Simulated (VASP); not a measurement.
Here is a VASP 6.6.1 calculation.

The input INCAR:

```
PREC = Accurate
ENCUT = 500
EDIFF = 1E-6
ISMEAR = 0
SIGMA = 0.2
LREAL = False
LASPH = True
NELM = 120
ALGO = Normal
ISIF = 2
LWAVE = False
LCHARG = False
GGA = PE
NBANDS = 30
GGA_COMPAT = False
```

Contents of KPOINTS:

```
Automatic mesh
0
Gamma
  4 4 2
```

The input POSCAR:

```
BiP3S2
1.0
    3.4321811933      0.0000000000      0.0000000000
    0.0000000000      3.4321811933      0.0000000000
    0.0000000000      0.0000000000      9.8398990604
Bi P S
1 3 2
Direct
    0.5000000000      0.5000000000      0.5946141462
    0.5000000000      0.0000000000      0.9876397097
    0.0000000000      0.5000000000      0.9876397097
    0.0000000000      0.0000000000      0.3605292535
    0.5000000000      0.5000000000      0.2984490435
    0.0000000000      0.0000000000      0.7711281675
```

Potentials or basis: VASP PAW PBE potentials, release 64 (Bi_d, P, S).

Run with:

```console
$ cat potpaw_PBE.64/Bi_d/POTCAR potpaw_PBE.64/P/POTCAR potpaw_PBE.64/S/POTCAR > POTCAR
$ mpirun -np 1 vasp_std > vasp.out
```

Task: Predict the pressure.

Result: 0.1 GPa.

Task: What does it give for the largest force?

Result: 0.062 eV/Å.

Task: What does it give for the band gap on the k mesh?

Result: Zero (bands 21 and 22 overlap by 1.37 eV).

Stress tensor (GPa, compression positive):
```
-0.10  0.00  0.00
 0.00 -0.10  0.00
 0.00  0.00  0.46
```

Caveat: the k points lie up to 0.46 Å⁻¹ apart, too coarse for converged energies and pressures of a metal; spin-orbit coupling is left out, which moves the levels of the heavy elements; this functional lacks dispersion, which binds layers or chains, so the pressure and a relaxed spacing across them are unreliable.

The PBE single point behind this (6 atoms in its input) needed 39 s on one MPI rank of Intel Xeon 8481C. The host was shared with other jobs, which can slow a run.
